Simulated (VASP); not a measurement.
Input of a VASP 6.6.1 run:

INCAR

```
PREC = Accurate
ENCUT = 520
EDIFF = 1E-6
ISMEAR = 0
SIGMA = 0.005
LREAL = False
LASPH = True
NELM = 80
ALGO = Normal
ISIF = 2
LWAVE = False
LCHARG = False
GGA = PS
NBANDS = 26
```

KPOINTS

```
regular mesh
0
Gamma
  4 4 4
```

The input POSCAR:

```
HgTe
1.0
    2.9925180000     -3.4669290000      0.0000000000
    2.9925180000      3.4669290000      0.0000000000
    0.0000000000      0.0000000000      5.7981570000
Hg Te
2 2
Direct
    0.6498880000      0.3522110000      0.2496230000
    0.3403010000      0.6576590000      0.7548350000
    0.2171920000      0.7869520000      0.2560250000
    0.7922270000      0.2265680000      0.7529870000
```

Potentials or basis: VASP PAW PBE potentials, release 64 (Hg, Te).

Command:

```console
$ cat potpaw_PBE.64/Hg/POTCAR potpaw_PBE.64/Te/POTCAR > POTCAR
$ mpirun -np 1 vasp_std > vasp.out
```

Problem. What does it give for the largest force?

Solution. 0.229 eV/Å.

Problem. Predict the band gap on the k mesh.

Solution. Zero (bands 18 and 19 overlap by 1.99 eV).

Problem. Estimate the pressure.

Solution. -2.9 GPa.

Forces in eV/Å, atoms in the order of the input:
```
Hg   0.003 -0.035  0.028
Hg   0.121 -0.029  0.001
Te   0.063 -0.070 -0.028
Te  -0.186  0.134 -0.001
```

Caveat: the PAW data sets were made with another functional, which shifts forces and pressure a little; spin-orbit coupling is left out, which moves the levels of the heavy elements.

Cost: the PBEsol single point behind this (4 atoms in its input) took 90 s of wall time on one MPI rank of Intel Xeon 6975P-C (Granite Rapids). The host was shared with other jobs, which can slow a run.
